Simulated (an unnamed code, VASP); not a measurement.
# Ge3N4: VASP beside the unnamed code

```xyz
14
Lattice="0.0000 4.1267 4.1267 4.1267 0.0000 4.1267 4.1267 4.1267 0.0000" Properties=species:S:1:pos:R:3 pbc="T T T"
Ge    1.0317    1.0317    1.0317
Ge    1.0317    3.0950    3.0950
Ge    3.0950    3.0950    1.0317
Ge    3.0950    1.0317    3.0950
Ge    4.1267    4.1267    4.1267
Ge    6.1900    6.1900    6.1900
N     7.2893    7.2893    7.2893
N     3.0273    5.2260    5.2260
N     5.0907    5.0907    7.2893
N     5.2260    3.0273    5.2260
N     7.2893    5.0907    5.0907
N     3.0273    3.0273    3.0273
N     5.0907    7.2893    5.0907
N     5.2260    5.2260    3.0273
```

Change from the starting cell: volume scaled by 0.98, ions relaxed.

Alike in both runs: task relaxation of the atoms; functional PBE; k mesh 6 × 6 × 6; occupations fermi-dirac, width 0.02 eV; no spin polarisation.

```csv
,VASP,unnamed code
version,VASP 6.6.1,unnamed code
potentials or method,"VASP PAW PBE potentials, release 64 (Ge_d, N)","plane-wave PAW, scalar-relativistic"
plane-wave cutoff (eV),520,420
valence electrons in the cell,124,124
```

|  | VASP | unnamed code | unnamed code less VASP |
| --- | --- | --- | --- |
| gap on the k mesh at the Fermi level, each at its own relaxed structure (eV) | 2.17 | 2.15 | -0.018 |

The unnamed code's warnings: stress scf threshold loose.

Cost of the runs:

|  | VASP | unnamed code |
| --- | --- | --- |
| wall time | not given | 12 s |
| run on | 4 cores (one MPI rank each) | 1 thread |
| processor | Intel Xeon Platinum 8259CL (Skylake/Cascade Lake) | Intel Xeon 6975P-C (Granite Rapids) |
| launch command | `mpirun -np 4 vasp_std > vasp.out` | `dft run input.yaml --threads 1 --pin off --max-ram 3072MiB --backend cpu --events-out ev --progress --plain --runs-dir out` |

Each time is that of a single run on a host shared with other jobs, which can slow it. The unnamed code's time covers its whole relaxation, of 2 steps. The unnamed code was a development build.
